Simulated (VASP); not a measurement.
Here is a VASP 6.6.1 calculation.

Contents of INCAR:

```
SYSTEM = In3Sb
  PREC = Accurate
  ENCUT = 520
  EDIFF = 1E-6
  ISMEAR = 0
  SIGMA = 0.2
  LREAL = .FALSE.
  LASPH = .TRUE.
  NELM = 60
  ALGO = Fast
  ISIF = 2
  LWAVE = .FALSE.
  LCHARG = .FALSE.
  GGA = PS
  NBANDS = 30
```

The input KPOINTS:

```
Automatic mesh
0
G
  10 10 10
  0 0 0
```

POSCAR

```
In3Sb
1.0
    4.8369620000      0.0000000000      0.0000000000
    0.0000000000      4.8369620000      0.0000000000
    0.0000000000      0.0000000000      4.8369620000
In Sb
3 1
Direct
    0.5000000000      0.5000000000      0.0000000000
    0.5000000000      0.0000000000      0.5000000000
    0.0000000000      0.5000000000      0.5000000000
    0.0000000000      0.0000000000      0.0000000000
```

Potentials or basis: VASP PAW PBE potentials, release 64 (In_d, Sb).

Launch:

```sh
$ cat potpaw_PBE.64/In_d/POTCAR potpaw_PBE.64/Sb/POTCAR > POTCAR
$ mpirun -np 1 vasp_std > vasp.out
```

Q: What does it give for the pressure?

A: -2.7 GPa.

Q: What does it give for the band gap on the k mesh?

A: Zero (bands 22 and 23 overlap by 3.54 eV).

Caveat: the PAW data sets were made with another functional, which shifts forces and pressure a little; spin-orbit coupling is left out, which moves the levels of the heavy elements.

The PBEsol single point behind this (4 atoms in its input) needed 67 s (wall time) on one MPI rank of Intel Xeon 6975P-C (Granite Rapids). The host was shared with other jobs, which can slow a run.
